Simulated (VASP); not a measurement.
CdH2:

```
Cd H
1.0
     1.66744    0.96270    2.39556
    -1.66744    0.96270    2.39556
     0.00000   -1.92539    2.39556
Cd H
1 2
Direct
  0.00000 0.00000 0.00000
  0.25000 0.25000 0.25000
  0.75000 0.75000 0.75000
```

```yaml
Program: VASP 6.6.1
Task: relaxation of cell and atoms
Functional: PBE
Potentials_or_basis: VASP PAW PBE potentials, release 64 (Cd, H)
Cutoff: 600 eV
k_mesh: 6 × 6 × 6
Occupations: gaussian, width 0.1 eV
Spin: no spin polarisation
```

At the start: pressure 48.9 GPa; volume 7.69 Å³/atom.

Q: How do energy, volume and symmetry change on relaxing?

A: Over 44 steps the energy falls by 542.8 meV/atom and the volume is 13.85 Å³/atom (+80.1 %); space group R-3m (No. 166, to 0.1 Å) before and after.

Step by step:
| step | energy change (eV) | largest force (eV/Å) | pressure (GPa) | volume (Å³) |
| --- | --- | --- | --- | --- |
| 1 | 0.0000 | 0.7118 | 48.90 | 23.07 |
| 3 | -1.1342 | 0.1323 | -1.50 | 34.10 |
| 5 | -1.1394 | 0.1015 | 0.53 | 32.96 |
| 7 | -1.1578 | 0.0923 | 0.53 | 33.29 |
| 9 | -1.3371 | 0.2625 | 4.58 | 34.53 |
| 11 | -1.3512 | 0.2488 | 4.45 | 34.60 |
| 13 | -1.3594 | 0.4009 | 5.48 | 34.71 |
| 15 | -1.3600 | 0.5381 | 6.35 | 34.82 |
| 17 | -1.3654 | 0.6568 | 6.99 | 35.12 |
| 19 | -1.3666 | 0.7461 | 7.45 | 35.33 |
| 21 | -1.3869 | 0.7262 | 6.95 | 35.83 |
| 23 | -1.4613 | 0.6663 | 5.09 | 38.12 |
| 25 | -1.5434 | 0.7442 | 1.92 | 47.88 |
| 27 | -1.5777 | 0.2682 | 0.52 | 46.19 |
| 29 | -1.5814 | 0.1241 | -0.13 | 46.35 |
| 31 | -1.5935 | 0.1228 | -0.22 | 46.06 |
| 33 | -1.6161 | 0.1764 | -0.09 | 44.70 |
| 35 | -1.6201 | 0.0301 | -0.96 | 44.48 |
| 37 | -1.6268 | 0.0397 | -0.52 | 42.65 |
| 39 | -1.6282 | 0.0349 | -0.27 | 41.63 |
| 41 | -1.6282 | 0.0352 | -0.17 | 41.49 |
| 43 | -1.6282 | 0.0232 | 0.07 | 41.54 |
| 44 | -1.6283 | 0.0017 | -0.06 | 41.55 |

Final structure:
```xyz
3
Lattice="2.3863 1.3777 2.1063 -2.3863 1.3777 2.1063 0.0000 -2.7555 2.1063" Properties=species:S:1:pos:R:3 pbc="T T T"
Cd    0.0000    0.0000    0.0000
H     0.0000    0.0000    1.7285
H     0.0000    0.0000    4.5904
```

Caveat: the volume moved by over 15 % at a fixed basis, so the end points are rough.

A run of the PBE cell relaxation behind this (3 atoms in its input) took 2.2 min on one MPI rank of Intel Xeon 6975P-C (Granite Rapids). Launch command: `mpirun -np 1 vasp_std > vasp.out`. The host was shared with other jobs, which can slow a run.
